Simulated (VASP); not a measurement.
# SiGe2 (C2/m) in VASP: single point with PBE

Aim: the single point of SiGe2 with PBE.

All numbers are computed with VASP 6.6.1; they aren't measurements. Logs are shortened: lines on timing, memory, paths and dates and some standing lists are left out, and cuts for length are marked.

## (1) The cell of the first run

The typed cell holds 3 atoms: a = 3.845 Å, b = 3.845 Å, c = 3.846 Å, α = 101.29°, β = 101.29°, γ = 78.68°.

## (2) Single point, PBE

INCAR

```
PREC     = Accurate       # precision mode
ENCUT    = 500            # plane-wave cutoff, eV
EDIFF    = 1E-6           # SCF threshold, eV
ISMEAR   = 0              # smearing method
SIGMA    = 0.1            # smearing width, eV
LREAL    = F              # projectors in reciprocal space
LASPH    = T              # aspherical terms in the spheres
NELM     = 120            # most SCF steps
ALGO     = Normal         # electronic algorithm
ISIF     = 2              # what is computed and relaxed
LWAVE    = F              # write WAVECAR
LCHARG   = F              # write CHGCAR
GGA      = PE             # functional
NBANDS   = 23             # bands
GGA_COMPAT= F
```

KPOINTS

```
regular mesh
0
Gamma
  12 12 12
```

POSCAR

```
SiGe2
1.0
    2.9737720046     -2.4375343060     -0.0144954283
    2.9737720046      2.4375343060     -0.0144954283
   -0.9556165226      0.0000000000      3.7254553960
Si Ge
1 2
Direct
    0.0000000000      0.0000000000      0.5000000000
    0.3235453936      0.3235453936      0.1765004135
    0.6764546064      0.6764546064      0.8234995865
```

Potentials or basis: VASP PAW PBE potentials, release 64 (Si, Ge_d).

Started as:

```
> cat potpaw_PBE.64/Si/POTCAR potpaw_PBE.64/Ge_d/POTCAR > POTCAR
> mpirun -np 1 vasp_std > vasp.out
```

OUTCAR:

```text
PREC = Accurate
   ENCUT = 500
   EDIFF = 1E-6
   ISMEAR = 0
   LREAL = F
   LASPH = T
   NELM = 120
   ISIF = 2
   GGA = PE

 ion  position               nearest neighbor table
   1  0.000  0.000  0.500-   2 2.54   3 2.54   3 2.82   3 2.82   2 2.82   2 2.82   2 2.82   3 2.82

   2  0.324  0.324  0.177-   1 2.54   3 2.77   1 2.82   1 2.82   1 2.82   3 2.82   3 2.82   3 2.82

   3  0.676  0.676  0.823-   1 2.54   2 2.77   1 2.82   1 2.82   1 2.82   2 2.82   2 2.82   2 2.82

  LATTYP: Found a base centered monoclinic cell.
 ALAT       =     5.9476146657
 B/A-ratio  =     0.8196678645
 C/A-ratio  =     0.6466568277
 COS(beta)  =    -0.2531845527

  Lattice vectors:

 A1 = (   2.9737720046,  -2.4375343060,  -0.0144954283)
 A2 = (   2.9737720046,   2.4375343060,  -0.0144954283)
 A3 = (  -0.9556165226,   0.0000000000,   3.7254553960)

Analysis of symmetry for initial positions (statically):
=====================================================================
 Subroutine PRICEL returns:
 Original cell was already a primitive cell.

 Routine SETGRP: Setting up the symmetry group for a
 base centered monoclinic supercell.

 Subroutine GETGRP returns: Found  4 space group operations
 (whereof  4 operations were pure point group operations)
 out of a pool of  4 trial point group operations.

The static configuration has the point symmetry C_2h.

Analysis of symmetry for dynamics (positions and initial velocities):
=====================================================================
 Subroutine PRICEL returns:
 Original cell was already a primitive cell.

 Routine SETGRP: Setting up the symmetry group for a
 base centered monoclinic supercell.

 Subroutine GETGRP returns: Found  4 space group operations
 (whereof  4 operations were pure point group operations)
 out of a pool of  4 trial point group operations.

The dynamic configuration has the point symmetry C_2h.

 Subroutine INISYM returns: Found  4 space group operations
 (whereof  4 operations are pure point group operations),
 and found     1 'primitive' translations

----------------------------------------------------------------------------------------

                                     Primitive cell

  volume of cell :      53.9417

[... 85 lines left out ...]
   LNONCOLLINEAR =      F non collinear calculations
   LSORBIT =      F    spin-orbit coupling
   LASPH  =      T    aspherical Exc in radial PAW
   ENCUT  =  500.0 eV  36.75 Ry    6.06 a.u.   7.01  7.01  7.01*2*pi/ulx,y,z
   NELM   =    120;   NELMIN=  2; NELMDL= -5     # of ELM steps
   EDIFF  = 0.1E-05   stopping-criterion for ELM
   LREAL  =      F    real-space projection
   EDIFFG = 0.1E-04   stopping-criterion for IOM
   NSW    =      0    number of steps for IOM
   IBRION =     -1    ionic relax: 0-MD 1-quasi-New 2-CG
   NFREE  =      0    steps in history (QN), initial steepest desc. (CG)
   ISIF   =      2    stress and relaxation
   ISYM   =      2    0-nonsym 1-usesym 2-fastsym
   POTIM  = 0.5000    time-step for ionic-motion
   TEBEG  =    0.0;   TEEND  =   0.0 temperature during run
   PSTRESS=    0.0 pullay stress
   NELECT =      32.0000    total number of electrons
   NUPDOWN=      -1.0000    fix difference up-down
   EMIN   =  10.00;   EMAX   =-10.00  energy-range for DOS
   EFERMI =   0.00;   METHOD = LEGACY
   ISMEAR =     0;   SIGMA  =   0.10  broadening in eV -4-tet -1-fermi 0-gaus
   EFERMI_NEDOS =   21; number of points for ismear=-14 and -15
   IALGO  =     38    algorithm
   IMIX   =      4    mixing-type and parameters
     AMIX     =   0.40;   BMIX     =  1.00
     AMIX_MAG =   1.60;   BMIX_MAG =  1.00
  volume/ion in A,a.u.               =      17.98       121.34
  Fermi-wavevector in a.u.,A,eV,Ry     =   1.375572  2.599454 25.744924  1.892199
  Thomas-Fermi vector in A             =   2.500896
   LORBIT       =      0    0 simple, 1 ext, 2 COOP (PROOUT), +10 PAW based schemes
   GGA     = PE    functional components
   LHFCALC =     F    Hartree Fock is set to
   AEXX    =    0.0000 exact exchange contribution
   IVDW    =     0    specifies the selected vdW correction
   LEPSILON=     F    determine dielectric tensor
   LRPA    =     F    only Hartree local field effects (RPA)
 non-spin polarized calculation
 Gauss-broadening in eV      SIGMA  =   0.10
  energy-cutoff  :      500.00
  volume of cell :       53.94
 maximum number of plane-waves:      1387
   NGX = 13   NGY = 13   NGZ = 13

 number of electron      31.9999976 magnetization

 Free energy of the ion-electron system (eV)
  ---------------------------------------------------
  ext. energy  EPLUGINS =         0.00000000
  ---------------------------------------------------
  free energy    TOTEN  =       -13.51772526 eV

  energy without entropy =      -13.51169817  energy(sigma->0) =      -13.51471172

 E-fermi :   7.2333     XC(G=0): -11.0687

 val. band max:        7.2325026705   @ k =  -0.2500  -0.3333   0.4167
 cond. band min:       7.2357384705   @ k =  -0.3333  -0.4167   0.2500
 fundamental gap:      0.0032358000
 Fermi energy:         7.2332934706

 k-point     1 :       0.0000    0.0000    0.0000
  band No.  band energies     occupation
      1     -17.4727      2.00000
      2     -17.4536      2.00000
      3     -17.4534      2.00000
      4     -17.4341      2.00000
      5     -17.4341      2.00000
      6     -17.4017      2.00000
[... 613 lines left out ...]
     22      14.3094      0.00000
     23      14.3969      0.00000

 [... further k-points ...]

------------------------ aborting loop because EDIFF is reached ----------------------------------------

  FORCE on cell =-STRESS in cart. coord.  units (eV):
  Direction    XX          YY          ZZ          XY          YZ          ZX
  --------------------------------------------------------------------------------------
  -------------------------------------------------------------------------------------
  Total       -0.0708662     -0.0600389     -0.0681401      0.0000000      0.0000000      0.0039838
  in kB       -2.1048710     -1.7832788     -2.0238999      0.0000000      0.0000000      0.1183259
  external PRESSURE =      -1.9706832 kB  Pullay stress =       0.0000000 kB

 VOLUME and BASIS-vectors are now :
 -----------------------------------------------------------------------------
  energy-cutoff  :      500.00
  volume of cell :       53.94
      direct lattice vectors                 reciprocal lattice vectors
     2.973772005 -2.437534306 -0.014495428     0.168347120 -0.205125318  0.043182718
     2.973772005  2.437534306 -0.014495428     0.168347120  0.205125318  0.043182718
    -0.955616523  0.000000000  3.725455396     0.001310048  0.000000000  0.268759601

 POSITION                                       TOTAL-FORCE (eV/Angst)
 -----------------------------------------------------------------------------------
     -0.47781      0.00000      1.86273        -0.000000      0.000000      0.000000
      1.75563      0.00000      0.64816        -0.003133      0.000000      0.001874
      3.23629      0.00000      3.04830         0.003133      0.000000     -0.001874
 -----------------------------------------------------------------------------------
    total drift:                               -0.000000     -0.000000      0.000000

  FREE ENERGIE OF THE ION-ELECTRON SYSTEM (eV)
  ---------------------------------------------------
  free  energy   TOTEN  =       -13.5177252647 eV

  energy  without entropy=      -13.5116981720  energy(sigma->0) =      -13.51471172
```

It took 8.9 min on 1 thread of Oxide Virtual Turin-like, shared host; peak memory 0.5 GiB.

Results:

| Quantity | Value |
| --- | --- |
| Free energy | -13.5177 eV |
| Pressure | -0.2 GPa |
| Largest force | 0.004 eV/Å |
| Band gap on the k mesh | zero (bands 16 and 17 overlap by 5.28 eV) |

Forces in eV/Å, atoms in the order of the input:
```
Si   0.000  0.000  0.000
Ge  -0.003  0.000  0.002
Ge   0.003  0.000 -0.002
```

Levels at points of the mesh, in eV from the Fermi level:
```csv
k point,band 13,band 14,band 15,band 16,band 17,band 18,band 19,band 20
"(0.00, 0.00, 0.00)",-3.89,-1.87,-1.87,-1.48,-1.48,2.17,3.03,6.83
"(0.50, 0.00, 0.00)",-3.29,-2.48,-2.07,0.86,0.95,2.29,2.94,3.35
"(0.50, 0.50, 0.00)",-8.00,-5.84,-1.58,-1.04,2.95,3.02,4.08,4.29
"(0.00, 0.00, 0.50)",-3.28,-2.48,-2.07,0.86,0.96,2.29,2.94,3.35
"(0.50, 0.00, 0.50)",-8.00,-5.84,-1.58,-1.04,2.95,3.02,4.08,4.30
"(0.50, 0.50, 0.50)",-6.03,-5.67,-3.23,-3.23,-3.11,-3.11,7.27,7.98
```
